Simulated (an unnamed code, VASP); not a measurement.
# InAs: VASP beside the unnamed code

File INCAR:

```
PREC = Accurate
ENCUT = 520
EDIFF = 1E-6
ISMEAR = -1
SIGMA = 0.02
LREAL = False
LASPH = True
NELM = 60
ALGO = Normal
ISIF = 2
LWAVE = False
LCHARG = True
GGA = PE
LELF = True
LVHAR = True
NBANDS = 16
```

Contents of KPOINTS:

```
regular mesh
0
Gamma
  8 8 8
```

Contents of POSCAR:

```
InAs
1.0
    0.0314974636      3.0555420319      3.0555420319
    3.0555420319      0.0314974636      3.0555420319
    3.0555420319      3.0555420319      0.0314974636
In As
1 1
Direct
    0.0008427780      0.0008427780      0.0008427780
    0.2491572220      0.2491572220      0.2491572220
```

Input for the unnamed code:

```yaml
crystal:
  lattice:
    - [0.0314974636, 3.0555420319, 3.0555420319]
    - [3.0555420319, 0.0314974636, 3.0555420319]
    - [3.0555420319, 3.0555420319, 0.0314974636]
  atoms:
    - { symbol: In, position: [0.000842778, 0.000842778, 0.000842778] }
    - { symbol: As, position: [0.249157222, 0.249157222, 0.249157222] }
kpoints:
  mp_grid: { grid: [8, 8, 8] }
  band_path:
    path:
      - [0.0, 0.0, 0.0]
      - [-0.5, -0.5, 0.0]
      - [-0.375, -0.375, 0.25]
      - [-0.375, 0.0, 0.375]
      - [0.0, 0.0, 0.5]
      - [-0.5, -0.25, 0.25]
      - [-0.013672, -0.013672, -0.013672]
    npoints: 1
hamiltonian:
  xc: pbe
scf:
  occupations: { method: fermi_dirac, width: 0.02 }
  n_extra_bands: 4
output:
  forces: true
  stress: true
  eigenvalues: true
```

Change from the starting cell: epitaxial_111 strain -1.0%.

Alike in both runs: task single point; functional PBE; k mesh 8 × 8 × 8; occupations fermi-dirac, width 0.02 eV; no spin polarisation.

```csv
,VASP,unnamed code
version,VASP 6.6.1,unnamed code
potentials or method,"VASP PAW PBE potentials, release 64 (In_d, As)","plane waves, PAW"
plane-wave cutoff (eV),520,420
valence electrons in the cell,18,28
```

|  | VASP | unnamed code | unnamed code less VASP |
| --- | --- | --- | --- |
| pressure (GPa) | 2.9 | 2.9 | -0.06 |
| traceless stress, the component that is largest in VASP (GPa) | -0.38 | -0.38 | +0.001 |
| rms of the force components (eV/Å) | 0.008 | 0.007 | -0.0001 |

Atom by atom the forces differ by 0.000 eV/Å (rms over components). VASP's potentials hold 18 valence electrons a cell and the unnamed code's 28, so a difference there can come from the potentials and not from the codes.

Time and hardware:

- unnamed code: 2.3 s of wall time on 2 threads of an AMD EPYC 7R13 (Zen 3), started by `dft run input.yaml --threads 2 --pin off --max-ram 20275MiB --backend cpu --events-out ev --progress --plain --runs-dir out`.

Each time is that of a single run on a shared host, so it is rough. A time includes anything else that the run computed. The unnamed code was a development build. These times show the scale of the cost.
